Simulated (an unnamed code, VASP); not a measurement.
## Two plane-wave programs on Sn3H8

```
Sn H
1.0
    11.60000    0.00000    0.00000
     0.00000   13.60000    0.00000
     0.00000    0.00000   13.90000
Sn H
3 8
Direct
  0.56905 0.62117 0.61855
  0.43482 0.50000 0.50000
  0.56905 0.37883 0.38145
  0.48434 0.69479 0.69058
  0.65627 0.69601 0.54994
  0.65627 0.55104 0.69178
  0.34593 0.57206 0.42949
  0.34593 0.42794 0.57051
  0.48434 0.30521 0.30942
  0.65627 0.30399 0.45006
  0.65627 0.44896 0.30822
```

Alike in both runs: functional PBE; k mesh 1 × 1 × 1; occupations gaussian, width 0.05 eV; no spin polarisation.

The unnamed code relaxed the structure, and its values are those at the end. VASP's run is a single point on that final structure, the one shown.

```csv
,VASP,unnamed code
version,VASP 6.6.1,unnamed code
potentials or method,"VASP PAW PBE potentials, release 64 (Sn_d, H)","scalar-relativistic, plane waves, PAW"
plane-wave cutoff (eV),520,420
valence electrons in the cell,50,50
```

The unnamed code gave:

```
gap on the k mesh at the Fermi level (eV) : 4.54
rms of the force components (eV/Å)        : 0.001
```

Problem. Estimate VASP's values.

Solution. gap on the k mesh at the Fermi level (eV): 4.54; rms of the force components (eV/Å): 0.012.

The unnamed code's warnings: xc potential rough in thin density.

Cost of the runs:

|  | unnamed code | VASP |
| --- | --- | --- |
| wall time | 16 s | not given |
| run on | 4 threads | 1 core |
| processor | Arm Neoverse V1 | Intel Xeon Platinum 8259CL (Skylake/Cascade Lake) |
| launch command | `dft run input.yaml --threads 4 --pin off --max-ram 11264MiB --backend cpu --events-out ev --progress --plain --runs-dir out` | `mpirun -np 1 vasp_gam > vasp.out` |

Each run was timed once on a shared host, so it is rough. The unnamed code's time covers its whole relaxation, of 6 steps. The unnamed code was a development build. These times show the scale of the cost.
